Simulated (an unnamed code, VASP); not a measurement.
GaN: VASP beside the unnamed code

```
Ga N
1.0
     5.23038    0.00000    0.00000
    -2.61519    4.52964    0.00000
     0.00000    0.00000    3.39010
Ga N
1 1
Direct
  0.00000 0.00000 0.50000
  0.00000 0.00000 0.00000
```

Alike in both runs: task single point; functional PBE0; k mesh 3 × 3 × 4; occupations fermi-dirac, width 0.05 eV; non-collinear spin, spin-orbit coupling.

```csv
,VASP,unnamed code
version,VASP 6.6.1,unnamed code
potentials or method,"VASP PAW PBE potentials, release 64 (Ga_d, N)",unnamed-code PAW
plane-wave cutoff (eV),520,420
valence electrons in the cell,18,18
```

The unnamed code gave:

- pressure (GPa): -1.0
- traceless stress, the component that is largest in VASP (GPa): -2.14

What did VASP give for the same quantities?

Pressure (GPa): -1.3; traceless stress, the component that is largest in VASP (GPa): -2.68.

The k mesh is coarse, so the values compare programs but aren't converged. Noted on the unnamed code's run: odd divisions of the mesh miss points on the zone boundary, where band edges often lie, so the gap on the mesh can be too wide.

Run times:

- unnamed code: 30 s of wall time on 1 NVIDIA H100 GPU, with 2 threads of an AMD EPYC 7R13 (Zen 3).

Each run was timed once on a host shared with other jobs, which can slow it. A time includes anything else that the run computed. The unnamed code was a development build. These times show the scale of the cost.
